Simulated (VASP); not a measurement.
# CsSnI3 (Pm-3m) in VASP: further runs

CsSnI3 is run at these levels: PBEsol; tasks: single point.

All numbers are computed with VASP 6.6.1; they aren't measurements. Logs are shortened: lines on timing, memory, paths and dates and some standing lists are left out, and cuts for length are marked.

### 1 The cell of the first run

The structure is cubic, space group Pm-3m (No. 221). Conventional cell: a = 6.206 Å, b = 6.206 Å, c = 6.206 Å, α = 90.00°, β = 90.00°, γ = 90.00°. Within 5.8 Å of Cs (site symmetry m-3m) lie 12 I at 4.39 Å and 8 Sn at 5.37 Å. Sn (site symmetry m-3m) has 6 I at 3.10 Å within 4.1 Å. I (site symmetry 4/mmm) has 2 Sn at 3.10 Å within 4.1 Å.

### 2 Single point, PBEsol

INCAR reads:

```
SYSTEM = CsSnI3
ALGO = Normal
EDIFF = 1E-7
ENCUT = 520
GGA = PS
ISIF = 2
ISMEAR = 0
LASPH = .True.
LCHARG = .False.
LREAL = .False.
LWAVE = .False.
NBANDS = 30
NELM = 80
PREC = Accurate
SIGMA = 0.03
```

KPOINTS reads:

```
k-points
0
Gamma
  6 6 6
  0 0 0
```

POSCAR reads:

```
CsSnI3
1.0
    6.2057000000      0.0000000000      0.0000000000
    0.0000000000      6.2057000000      0.0000000000
    0.0000000000      0.0000000000      6.2057000000
Cs Sn I
1 1 3
Direct
    0.0000000000      0.0000000000      0.0000000000
    0.5000000000      0.5000000000      0.5000000000
    0.0000000000      0.5000000000      0.5000000000
    0.5000000000      0.0000000000      0.5000000000
    0.5000000000      0.5000000000      0.0000000000
```

Potentials or basis: VASP PAW PBE potentials, release 64 (Cs_sv, Sn_d, I).

Run with:

```sh
$ cat potpaw_PBE.64/Cs_sv/POTCAR potpaw_PBE.64/Sn_d/POTCAR potpaw_PBE.64/I/POTCAR > POTCAR
$ mpirun -np 1 vasp_std > vasp.out
```

OUTCAR:

```text
SYSTEM = CsSnI3
   EDIFF = 1E-7
   ENCUT = 520
   GGA = PS
   ISIF = 2
   ISMEAR = 0
   LASPH = .True.
   LREAL = .False.
   NELM = 80
   PREC = Accurate

 ion  position               nearest neighbor table
   1  0.000  0.000  0.000-
   2  0.500  0.500  0.500-   3 3.10   4 3.10   5 3.10   5 3.10   4 3.10   3 3.10
   3  0.000  0.500  0.500-   2 3.10   2 3.10
   4  0.500  0.000  0.500-   2 3.10   2 3.10
   5  0.500  0.500  0.000-   2 3.10   2 3.10

  LATTYP: Found a simple cubic cell.
 ALAT       =     6.2057000000

  Lattice vectors:

 A1 = (   6.2057000000,   0.0000000000,   0.0000000000)
 A2 = (   0.0000000000,   6.2057000000,   0.0000000000)
 A3 = (   0.0000000000,   0.0000000000,   6.2057000000)

Analysis of symmetry for initial positions (statically):
=====================================================================
 Subroutine PRICEL returns:
 Original cell was already a primitive cell.

 Routine SETGRP: Setting up the symmetry group for a
 simple cubic supercell.

 Subroutine GETGRP returns: Found 48 space group operations
 (whereof 48 operations were pure point group operations)
 out of a pool of 48 trial point group operations.

The static configuration has the point symmetry O_h .

Analysis of symmetry for dynamics (positions and initial velocities):
=====================================================================
 Subroutine PRICEL returns:
 Original cell was already a primitive cell.

 Routine SETGRP: Setting up the symmetry group for a
 simple cubic supercell.

 Subroutine GETGRP returns: Found 48 space group operations
 (whereof 48 operations were pure point group operations)
 out of a pool of 48 trial point group operations.

The dynamic configuration has the point symmetry O_h .

 Subroutine INISYM returns: Found 48 space group operations
 (whereof 48 operations are pure point group operations),
 and found     1 'primitive' translations

----------------------------------------------------------------------------------------

                                     Primitive cell

  volume of cell :     238.9859

  direct lattice vectors                    reciprocal lattice vectors
     6.205700000  0.000000000  0.000000000     0.161142176  0.000000000  0.000000000
     0.000000000  6.205700000  0.000000000     0.000000000  0.161142176  0.000000000
     0.000000000  0.000000000  6.205700000     0.000000000  0.000000000  0.161142176

  length of vectors
     6.205700000  6.205700000  6.205700000     0.161142176  0.161142176  0.161142176

  position of ions in fractional coordinates (direct lattice)
     0.000000000  0.000000000  0.000000000
     0.500000000  0.500000000  0.500000000
     0.000000000  0.500000000  0.500000000
     0.500000000  0.000000000  0.500000000
     0.500000000  0.500000000  0.000000000

  ion indices of the primitive-cell ions
   primitive index   ion index
                 1           1
                 2           2
                 3           3
                 4           4
                 5           5

----------------------------------------------------------------------------------------

 KPOINTS: k-points

Automatic generation of k-mesh.
 Grid dimensions read from file:
 generate k-points for:    6    6    6

 Generating k-lattice:

  Cartesian coordinates                     Fractional coordinates (reciprocal lattice)
     0.026857029  0.000000000  0.000000000     0.166666667  0.000000000  0.000000000
     0.000000000  0.026857029  0.000000000     0.000000000  0.166666667  0.000000000
     0.000000000  0.000000000  0.026857029     0.000000000  0.000000000  0.166666667

  Length of vectors
     0.026857029  0.026857029  0.026857029

  Shift w.r.t. Gamma in fractional coordinates (k-lattice)
     0.000000000  0.000000000  0.000000000

 Subroutine IBZKPT returns following result:
 ===========================================

 Found     20 irreducible k-points:

 Following reciprocal coordinates:
            Coordinates               Weight
  0.000000  0.000000  0.000000      1.000000
  0.166667  0.000000  0.000000      6.000000
  0.333333  0.000000  0.000000      6.000000
  0.500000  0.000000  0.000000      3.000000
  0.166667  0.166667  0.000000     12.000000
  0.333333  0.166667  0.000000     24.000000
[... 12 lines left out ...]
  0.500000  0.500000  0.333333      6.000000
  0.500000  0.500000  0.500000      1.000000
   k-points           NKPTS =     20   k-points in BZ     NKDIM =     20   number of bands    NBANDS=     30
   number of dos      NEDOS =    301   number of ions     NIONS =      5
   total plane-waves  NPLWV = 110592
   dimension x,y,z NGX =    48 NGY =   48 NGZ =   48
   dimension x,y,z NGXF=    96 NGYF=   96 NGZF=   96
   ions per type =               1   1   3
   NGX,Y,Z   is equivalent  to a cutoff of  12.86, 12.86, 12.86 a.u.
   NGXF,Y,Z  is equivalent  to a cutoff of  25.72, 25.72, 25.72 a.u.
 SYSTEM =  CsSnI3
   PREC   = accura    normal or accurate (medium, high low for compatibility)
   ISTART =      0    job   : 0-new  1-cont  2-samecut
   ICHARG =      2    charge: 1-file 2-atom 10-const
   ISPIN  =      1    spin polarized calculation?
   LNONCOLLINEAR =      F non collinear calculations
   LSORBIT =      F    spin-orbit coupling
   LASPH  =      T    aspherical Exc in radial PAW
   ENCUT  =  520.0 eV  38.22 Ry    6.18 a.u.  11.54 11.54 11.54*2*pi/ulx,y,z
   NELM   =     80;   NELMIN=  2; NELMDL= -5     # of ELM steps
   EDIFF  = 0.1E-06   stopping-criterion for ELM
   LREAL  =      F    real-space projection
   EDIFFG = 0.1E-05   stopping-criterion for IOM
   NSW    =      0    number of steps for IOM
   IBRION =     -1    ionic relax: 0-MD 1-quasi-New 2-CG
   NFREE  =      0    steps in history (QN), initial steepest desc. (CG)
   ISIF   =      2    stress and relaxation
   ISYM   =      2    0-nonsym 1-usesym 2-fastsym
   POTIM  = 0.5000    time-step for ionic-motion
   TEBEG  =    0.0;   TEEND  =   0.0 temperature during run
   PSTRESS=    0.0 pullay stress
   NELECT =      44.0000    total number of electrons
   NUPDOWN=      -1.0000    fix difference up-down
   EMIN   =  10.00;   EMAX   =-10.00  energy-range for DOS
   EFERMI =   0.00;   METHOD = LEGACY
   ISMEAR =     0;   SIGMA  =   0.03  broadening in eV -4-tet -1-fermi 0-gaus
   EFERMI_NEDOS =   21; number of points for ismear=-14 and -15
   IALGO  =     38    algorithm
   IMIX   =      4    mixing-type and parameters
     AMIX     =   0.40;   BMIX     =  1.00
     AMIX_MAG =   1.60;   BMIX_MAG =  1.00
  volume/ion in A,a.u.               =      47.80       322.55
  Fermi-wavevector in a.u.,A,eV,Ry     =   0.931326  1.759950 11.801253  0.867368
  Thomas-Fermi vector in A             =   2.057807
   LORBIT       =      0    0 simple, 1 ext, 2 COOP (PROOUT), +10 PAW based schemes
   GGA     = PS    functional components
   LHFCALC =     F    Hartree Fock is set to
   AEXX    =    0.0000 exact exchange contribution
   IVDW    =     0    specifies the selected vdW correction
   LEPSILON=     F    determine dielectric tensor
   LRPA    =     F    only Hartree local field effects (RPA)
 non-spin polarized calculation
 Gauss-broadening in eV      SIGMA  =   0.03
  energy-cutoff  :      520.00
  volume of cell :      238.99
 maximum number of plane-waves:      6488
 NGX is ok and might be reduce to    48

 number of electron      43.9999983 magnetization

 Free energy of the ion-electron system (eV)
  ---------------------------------------------------
  ext. energy  EPLUGINS =         0.00000000
  ---------------------------------------------------
  free energy    TOTEN  =       -15.06583671 eV

  energy without entropy =      -15.06583671  energy(sigma->0) =      -15.06583671

 E-fermi :   2.9018     XC(G=0):  -7.6887

 val. band max:        2.7764661360   @ k =   0.5000   0.5000   0.5000
 cond. band min:       3.0333452085   @ k =   0.5000   0.5000   0.5000
 fundamental gap:      0.2568790724
 Fermi energy:         2.9018227818

 k-point     1 :       0.0000    0.0000    0.0000
  band No.  band energies     occupation
      1     -19.4988      2.00000
      2     -19.2281      2.00000
      3     -19.2281      2.00000
      4     -19.2064      2.00000
      5     -19.2064      2.00000
      6     -19.2064      2.00000
[... 22 lines left out ...]
     29       7.4385      0.00000
     30       7.4385      0.00000

 k-point     2 :       0.1667    0.0000    0.0000
  band No.  band energies     occupation
      1     -19.4987      2.00000
      2     -19.2281      2.00000
      3     -19.2276      2.00000
      4     -19.2064      2.00000
      5     -19.2064      2.00000
      6     -19.2064      2.00000
[... 22 lines left out ...]
     29       6.4597      0.00000
     30       7.3754      0.00000

 k-point     3 :       0.3333    0.0000    0.0000
  band No.  band energies     occupation
      1     -19.4985      2.00000
      2     -19.2281      2.00000
      3     -19.2268      2.00000
      4     -19.2065      2.00000
      5     -19.2065      2.00000
      6     -19.2064      2.00000
[... 22 lines left out ...]
     29       6.9086      0.00000
     30       7.4207      0.00000

 k-point     4 :       0.5000    0.0000    0.0000
  band No.  band energies     occupation
      1     -19.4984      2.00000
      2     -19.2281      2.00000
      3     -19.2264      2.00000
      4     -19.2066      2.00000
      5     -19.2066      2.00000
      6     -19.2064      2.00000
[... 22 lines left out ...]
     29       7.0640      0.00000
     30       7.0640      0.00000

 k-point     5 :       0.1667    0.1667    0.0000
  band No.  band energies     occupation
      1     -19.4986      2.00000
      2     -19.2278      2.00000
      3     -19.2274      2.00000
      4     -19.2065      2.00000
      5     -19.2064      2.00000
      6     -19.2064      2.00000
[... 22 lines left out ...]
     29       6.4965      0.00000
     30       6.8892      0.00000
[... 394 lines left out ...]
     29       7.0958      0.00000
     30       7.8375      0.00000

 k-point    18 :       0.5000    0.3333    0.3333
  band No.  band energies     occupation
      1     -19.4978      2.00000
      2     -19.2262      2.00000
      3     -19.2258      2.00000
      4     -19.2067      2.00000
      5     -19.2067      2.00000
      6     -19.2066      2.00000
[... 22 lines left out ...]
     29       7.0210      0.00000
     30       7.6173      0.00000

 k-point    19 :       0.5000    0.5000    0.3333
  band No.  band energies     occupation
      1     -19.4977      2.00000
      2     -19.2260      2.00000
      3     -19.2256      2.00000
      4     -19.2067      2.00000
      5     -19.2067      2.00000
      6     -19.2067      2.00000
[... 22 lines left out ...]
     29       6.8554      0.00000
     30       7.7709      0.00000

 k-point    20 :       0.5000    0.5000    0.5000
  band No.  band energies     occupation
      1     -19.4977      2.00000
      2     -19.2256      2.00000
      3     -19.2256      2.00000
      4     -19.2067      2.00000
      5     -19.2067      2.00000
      6     -19.2067      2.00000
[... 22 lines left out ...]
     29       6.7152      0.00000
     30       7.9595      0.00000

------------------------ aborting loop because EDIFF is reached ----------------------------------------

  FORCE on cell =-STRESS in cart. coord.  units (eV):
  Direction    XX          YY          ZZ          XY          YZ          ZX
  --------------------------------------------------------------------------------------
  -------------------------------------------------------------------------------------
  Total       -0.8380770     -0.8380770     -0.8380770     -0.0000000      0.0000000     -0.0000000
  in kB       -5.6185233     -5.6185233     -5.6185233     -0.0000000      0.0000000     -0.0000000
  external PRESSURE =      -5.6185233 kB  Pullay stress =       0.0000000 kB

 VOLUME and BASIS-vectors are now :
 -----------------------------------------------------------------------------
  energy-cutoff  :      520.00
  volume of cell :      238.99
      direct lattice vectors                 reciprocal lattice vectors
     6.205700000  0.000000000  0.000000000     0.161142176  0.000000000  0.000000000
     0.000000000  6.205700000  0.000000000     0.000000000  0.161142176  0.000000000
     0.000000000  0.000000000  6.205700000     0.000000000  0.000000000  0.161142176

 POSITION                                       TOTAL-FORCE (eV/Angst)
 -----------------------------------------------------------------------------------
      0.00000      0.00000      0.00000         0.000000      0.000000      0.000000
      3.10285      3.10285      3.10285         0.000000      0.000000      0.000000
      0.00000      3.10285      3.10285         0.000000      0.000000      0.000000
      3.10285      0.00000      3.10285         0.000000      0.000000      0.000000
      3.10285      3.10285      0.00000         0.000000      0.000000      0.000000
 -----------------------------------------------------------------------------------
    total drift:                                0.000000     -0.000000     -0.000000

  FREE ENERGIE OF THE ION-ELECTRON SYSTEM (eV)
  ---------------------------------------------------
  free  energy   TOTEN  =       -15.0658367129 eV

  energy  without entropy=      -15.0658367129  energy(sigma->0) =      -15.06583671
```

It took 85 s on 1 thread of Intel Xeon 8481C, shared host; peak memory 0.41 GiB.

Results:

* Free energy: -15.0658 eV
* Pressure: -0.6 GPa
* Band gap on the k mesh: 0.26 eV

Caveat: semilocal functionals underestimate gaps, and a narrow one can read as zero; the PAW data sets were made with another functional, which shifts forces and pressure a little; spin-orbit coupling is left out, which moves the levels of the heavy elements. A k mesh can miss the band edges.

[end of part 1 of 2]
